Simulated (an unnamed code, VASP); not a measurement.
# SnC2: VASP beside the unnamed code

```
CELL_PARAMETERS angstrom
-1.98579 1.98579 4.78882
1.98579 -1.98579 4.78882
1.98579 1.98579 -4.78882
ATOMIC_POSITIONS crystal
Sn 0.00000 0.00000 0.00000
Sn 0.75000 0.25000 0.50000
C 0.78721 0.78721 0.00000
C 0.53721 0.03721 0.50000
C 0.96279 0.46279 0.50000
C 0.21279 0.21279 0.00000
```

Alike in both runs: task relaxation of cell and atoms; functional PBE; k mesh 6 × 6 × 6; occupations gaussian, width 0.1 eV; no spin polarisation.

```csv
,VASP,unnamed code
version,VASP 6.6.1,unnamed code
potentials or method,"VASP PAW PBE potentials, release 64 (Sn_d, C), cutoff 600 eV","scalar-relativistic, plane waves, PAW"
valence electrons in the cell,44,44
```

The unnamed code gave:

| Item | Value |
| --- | --- |
| gap on the k mesh at the Fermi level, each at its own relaxed structure (eV) | none |
| relaxed volume (Å³/atom) | 18.02 |
| relaxed cell length with the largest relative difference (Å) | 6.803 |

Question: Estimate VASP's values.

Answer: gap on the k mesh at the Fermi level, each at its own relaxed structure (eV): none; relaxed volume (Å³/atom): 17.89; relaxed cell length with the largest relative difference (Å): 6.787.

A gap of «none» marks a metal or a gap that the smearing closes.

The k mesh is coarse, so the values compare programs but aren't converged. Noted on VASP's run: the volume moved by over 15 %.

Cost of the runs:

- unnamed code: 83 s of wall time on 1 thread of an Arm Neoverse V1, started by `dft run input.yaml --threads 1 --pin off --max-ram 2560MiB --backend cpu --events-out ev --progress --plain --runs-dir out`.

Each run was timed once on a host shared with other jobs, which can slow it. The unnamed code's time covers its whole relaxation, of 15 steps. The unnamed code was a development build.
